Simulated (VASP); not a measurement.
**IrAu: relaxation of cell and atoms with PBE**

IrAu:

```
Ir Au
1.0
     1.44348    0.83340    4.49741
    -1.44348    0.83340    4.49741
     0.00000   -1.66679    4.49741
Ir Au
1 1
Direct
  0.00000 0.00000 0.00000
  0.50000 0.50000 0.50000
```

The cell was generated, and may not be a known phase.

```yaml
Program: VASP 6.6.1
Task: relaxation of cell and atoms
Functional: PBE
Potentials_or_basis: VASP PAW PBE potentials, release 64 (Ir, Au)
Cutoff: 600 eV
k_mesh: 24 × 24 × 24
Occupations: gaussian, width 0.1 eV
Spin: no spin polarisation
Dipole_correction: no
Further_INCAR_settings: ALGO = Fast; EDIFF = 1e-06; IBRION = 2; EDIFFG = -0.01; NSW = 100; ISIF = 3
```

The relaxed volume is 16.02 Å³/atom and the relaxed cell is a = 4.901 Å, b = 4.901 Å, c = 4.901 Å, α = 33.56°, β = 33.56°, γ = 33.56°. The space group after relaxing (to 0.1 Å) is R-3m (No. 166) and the energy gained by relaxing is 15.2 meV/atom. The ionic steps are 5 and the pressure after relaxing is 0.0 GPa. The band gap on the k mesh is zero (bands 10 and 11 overlap by 1.79 eV).

Step by step:
| step | energy change (eV) | largest force (eV/Å) | pressure (GPa) | volume (Å³) |
| --- | --- | --- | --- | --- |
| 1 | 0.0000 | 0.0000 | -2.69 | 32.46 |
| 2 | -0.0125 | 0.0000 | 6.78 | 31.18 |
| 3 | -0.0216 | 0.0000 | 2.78 | 31.67 |
| 4 | -0.0273 | 0.0000 | -1.39 | 32.26 |
| 5 | -0.0305 | 0.0000 | 0.04 | 32.03 |

Final structure:
```xyz
2
Lattice="1.4147 0.8168 4.6204 -1.4147 0.8168 4.6204 0.0000 -1.6335 4.6204" Properties=species:S:1:pos:R:3 pbc="T T T"
Ir    0.0000    0.0000    0.0000
Au    0.0000    0.0000    6.9306
```

Levels at points of the mesh, in eV from the Fermi level:
```
           k point  band 7  band 8  band 9  band 10  band 11  band 12  band 13  band 14
(0.00, 0.00, 0.00)   -3.74   -1.80   -1.80    -0.55     0.29     0.29     5.15    14.25
(0.50, 0.00, 0.00)   -2.82   -1.74   -1.16     1.26     1.65     3.43     6.36     7.41
(0.50, 0.50, 0.00)   -0.85   -0.58    0.16     0.56     1.29     1.62     5.08     8.11
(0.50, 0.50, 0.50)   -3.05   -3.05   -2.44    -2.44    -0.35    -0.35    12.34    13.02
```

Run time: 2.2 h on 1 thread of Oxide Virtual Turin-like Processor, on a shared host, peak memory 0.99 GiB.

Caveat: spin-orbit coupling is left out, which moves the levels of the heavy elements.
